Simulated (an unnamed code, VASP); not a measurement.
**BiB in VASP and in the unnamed code**

```
CELL_PARAMETERS angstrom
3.86558 0.00000 0.00000
-1.93279 3.34769 0.00000
0.00000 0.00000 6.37545
ATOMIC_POSITIONS crystal
B 0.33333 0.66667 0.00024
B 0.66667 0.33333 0.50024
Bi 0.33333 0.66667 0.37476
Bi 0.66667 0.33333 0.87476
```

Alike in both runs: task single point; functional PBEsol; k mesh 6 × 6 × 4; occupations fermi-dirac, width 0.02 eV; no spin polarisation.

|  | VASP | unnamed code |
| --- | --- | --- |
| version | VASP 6.6.1 | unnamed code |
| potentials or method | VASP PAW PBE potentials, release 64 (B, Bi_d) | plane waves, PAW |
| plane-wave cutoff (eV) | 500 | 420 |
| valence electrons in the cell | 36 | 36 |

```tsv
	VASP	unnamed code	unnamed code less VASP
pressure (GPa)	-1.6	-1.6	+0.03
traceless stress, the component that is largest in VASP (GPa)	-0.30	-0.30	+0.002
rms of the force components (eV/Å)	0.006	0.005	-0.0004
```

VASP's potentials were made for PBE, not for PBEsol. Atom by atom the forces differ by 0.000 eV/Å (rms over components).

Neither program's run includes spin-orbit coupling.

How long it took:

- unnamed code: 2.7 s of wall time on 4 threads of an Arm Neoverse N1, started by `dft run input.yaml --threads 4 --pin off --max-ram 3686MiB --backend cpu --events-out ev --progress --plain --runs-dir out`.

Each run was timed once on a host shared with other jobs, which can slow it. A run may also have computed things that aren't shown. The unnamed code was a development build.
